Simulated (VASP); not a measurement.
# NaI (Fm-3m) in VASP: notebook, part 2 of 2

VASP 6.6.1.

## Step 4: Single point, PBE

This run uses another cell than the first one, of 35.76 Å³/atom.

INCAR reads:

```
ALGO = Normal
EDIFF = 1E-6
ENCUT = 500
GGA = PE
GGA_COMPAT = F
ISIF = 2
ISMEAR = 0
LASPH = T
LCHARG = F
LREAL = F
LWAVE = F
NBANDS = 14
NELM = 120
PREC = Accurate
SIGMA = 0.1
```

KPOINTS reads:

```
k-points
0
Gamma
  6 6 6
```

POSCAR reads:

```
NaI
1.0
    0.0000000000      3.2944866198      3.2944866198
    3.2944866198      0.0000000000      3.2944866198
    3.2944866198      3.2944866198      0.0000000000
Na I
1 1
Direct
    0.0000000000      0.0000000000      0.0000000000
    0.5000000000      0.5000000000      0.5000000000
```

Potentials or basis: VASP PAW PBE potentials, release 64 (Na_pv, I).

On the command line:

```
$ cat potpaw_PBE.64/Na_pv/POTCAR potpaw_PBE.64/I/POTCAR > POTCAR
$ mpirun -np 1 vasp_std > vasp.out
```

OUTCAR:

```text
EDIFF = 1E-6
   ENCUT = 500
   GGA = PE
   ISIF = 2
   ISMEAR = 0
   LASPH = T
   LREAL = F
   NELM = 120
   PREC = Accurate

 ion  position               nearest neighbor table
   1  0.000  0.000  0.000-
   2  0.500  0.500  0.500-

  LATTYP: Found a face centered cubic cell.
 ALAT       =     6.5889732396

  Lattice vectors:

 A1 = (   0.0000000000,   3.2944866198,   3.2944866198)
 A2 = (   3.2944866198,   0.0000000000,   3.2944866198)
 A3 = (   3.2944866198,   3.2944866198,   0.0000000000)

Analysis of symmetry for initial positions (statically):
=====================================================================
 Subroutine PRICEL returns:
 Original cell was already a primitive cell.

 Routine SETGRP: Setting up the symmetry group for a
 face centered cubic supercell.

 Subroutine GETGRP returns: Found 48 space group operations
 (whereof 48 operations were pure point group operations)
 out of a pool of 48 trial point group operations.

The static configuration has the point symmetry O_h .

Analysis of symmetry for dynamics (positions and initial velocities):
=====================================================================
 Subroutine PRICEL returns:
 Original cell was already a primitive cell.

 Routine SETGRP: Setting up the symmetry group for a
 face centered cubic supercell.

 Subroutine GETGRP returns: Found 48 space group operations
 (whereof 48 operations were pure point group operations)
 out of a pool of 48 trial point group operations.

The dynamic configuration has the point symmetry O_h .

 Subroutine INISYM returns: Found 48 space group operations
 (whereof 48 operations are pure point group operations),
 and found     1 'primitive' translations

----------------------------------------------------------------------------------------

                                     Primitive cell

  volume of cell :      71.5144
[... 107 lines left out ...]
   AEXX    =    0.0000 exact exchange contribution
   IVDW    =     0    specifies the selected vdW correction
   LEPSILON=     F    determine dielectric tensor
   LRPA    =     F    only Hartree local field effects (RPA)
 non-spin polarized calculation
 Gauss-broadening in eV      SIGMA  =   0.10
  energy-cutoff  :      500.00
  volume of cell :       71.51
 maximum number of plane-waves:      1837
 NGX is ok and might be reduce to    36
   NGX = 17   NGY = 17   NGZ = 17

 number of electron      14.0000002 magnetization

 Free energy of the ion-electron system (eV)
  ---------------------------------------------------
  ext. energy  EPLUGINS =         0.00000000
  ---------------------------------------------------
  free energy    TOTEN  =        -5.38520009 eV

  energy without entropy =       -5.38520009  energy(sigma->0) =       -5.38520009

 E-fermi :   0.9538     XC(G=0):  -7.4918

 val. band max:        0.4491195805   @ k =   0.0000   0.0000   0.0000
 cond. band min:       3.9541066381   @ k =   0.0000   0.0000   0.0000
 fundamental gap:      3.5049870575
 Fermi energy:         0.9538345218

 k-point     1 :       0.0000    0.0000    0.0000
  band No.  band energies     occupation
      1     -22.0603      2.00000
      2     -22.0603      2.00000
      3     -22.0603      2.00000
      4     -10.4389      2.00000
      5       0.4491      2.00000
      6       0.4491      2.00000
      7       0.4491      2.00000
      8       3.9541      0.00000
      9       8.3735      0.00000
     10       8.3735      0.00000
     11       8.3735      0.00000
     12      10.1063      0.00000
     13      10.1063      0.00000
     14      10.8407      0.00000
[... 241 lines left out ...]
      1     -22.0629      2.00000
      2     -22.0620      2.00000
      3     -22.0617      2.00000
      4     -10.1012      2.00000
      5      -1.0686      2.00000
      6      -0.5506      2.00000
      7      -0.3546      2.00000
      8       5.7093      0.00000
      9       6.9609      0.00000
     10       8.8411      0.00000
     11       8.9020      0.00000
     12      11.7456      0.00000
     13      12.6317      0.00000
     14      12.7717      0.00000

------------------------ aborting loop because EDIFF is reached ----------------------------------------

  FORCE on cell =-STRESS in cart. coord.  units (eV):
  Direction    XX          YY          ZZ          XY          YZ          ZX
  --------------------------------------------------------------------------------------
  -------------------------------------------------------------------------------------
  Total       -0.1732555     -0.1732555     -0.1732555     -0.0000000     -0.0000000      0.0000000
  in kB       -3.8815431     -3.8815431     -3.8815431     -0.0000000     -0.0000000      0.0000000
  external PRESSURE =      -3.8815431 kB  Pullay stress =       0.0000000 kB

 VOLUME and BASIS-vectors are now :
 -----------------------------------------------------------------------------
  energy-cutoff  :      500.00
  volume of cell :       71.51
      direct lattice vectors                 reciprocal lattice vectors
     0.000000000  3.294486620  3.294486620    -0.151768715  0.151768715  0.151768715
     3.294486620  0.000000000  3.294486620     0.151768715 -0.151768715  0.151768715
     3.294486620  3.294486620  0.000000000     0.151768715  0.151768715 -0.151768715

 POSITION                                       TOTAL-FORCE (eV/Angst)
 -----------------------------------------------------------------------------------
      0.00000      0.00000      0.00000         0.000000      0.000000     -0.000000
      3.29449      3.29449      3.29449        -0.000000     -0.000000      0.000000
 -----------------------------------------------------------------------------------
    total drift:                                0.000000      0.000000      0.000000

  FREE ENERGIE OF THE ION-ELECTRON SYSTEM (eV)
  ---------------------------------------------------
  free  energy   TOTEN  =        -5.3852000860 eV

  energy  without entropy=       -5.3852000860  energy(sigma->0) =       -5.38520009
```

OSZICAR:

```text
N       E                     dE             d eps       ncg     rms          rms(c)
DAV:   1     0.800331624344E+02    0.80033E+02   -0.65034E+03   448   0.853E+02
DAV:   2     0.948144160745E+00   -0.79085E+02   -0.74428E+02   492   0.205E+02
DAV:   3    -0.530764808134E+01   -0.62558E+01   -0.62217E+01   586   0.576E+01
DAV:   4    -0.545827977339E+01   -0.15063E+00   -0.15060E+00   588   0.946E+00
DAV:   5    -0.546140486720E+01   -0.31251E-02   -0.31251E-02   596   0.124E+00    0.158E+00
DAV:   6    -0.539278430643E+01    0.68621E-01   -0.80456E-02   532   0.160E+00    0.107E+00
DAV:   7    -0.538287627353E+01    0.99080E-02   -0.70216E-02   562   0.132E+00    0.619E-01
DAV:   8    -0.538522680363E+01   -0.23505E-02   -0.59613E-03   508   0.595E-01    0.179E-01
DAV:   9    -0.538518252101E+01    0.44283E-04   -0.20375E-04   562   0.121E-01    0.465E-02
DAV:  10    -0.538519866165E+01   -0.16141E-04   -0.41631E-05   520   0.618E-02    0.103E-02
DAV:  11    -0.538519969023E+01   -0.10286E-05   -0.40970E-06   574   0.187E-02    0.197E-03
DAV:  12    -0.538520008600E+01   -0.39578E-06   -0.54714E-07   466   0.549E-03
   1 F= -.53852001E+01 E0= -.53852001E+01  d E =-.680466E-14
```

stdout:

```text
POSCAR found type information on POSCAR NaI
 POSCAR found :  2 types and       2 ions
 scaLAPACK will be used
 LDA part: xc-table for (Slater+PW92), standard interpolation
 POSCAR, INCAR and KPOINTS ok, starting setup
 FFT: planning ... GRIDC
 FFT: planning ... GRID_SOFT
 FFT: planning ... GRID
 WAVECAR not read
 entering main loop
```

Wall time 18 s (1 thread of Intel Xeon Platinum 8375C at 2.90GHz (Ice Lake), shared host); peak memory 0.2 GiB.

What came out:

| Quantity | Value |
| --- | --- |
| Free energy | -5.3852 eV |
| Pressure | -0.4 GPa |
| Band gap on the k mesh | 3.50 eV |

Caveat: spin-orbit coupling is left out, which moves the levels of the heavy elements.
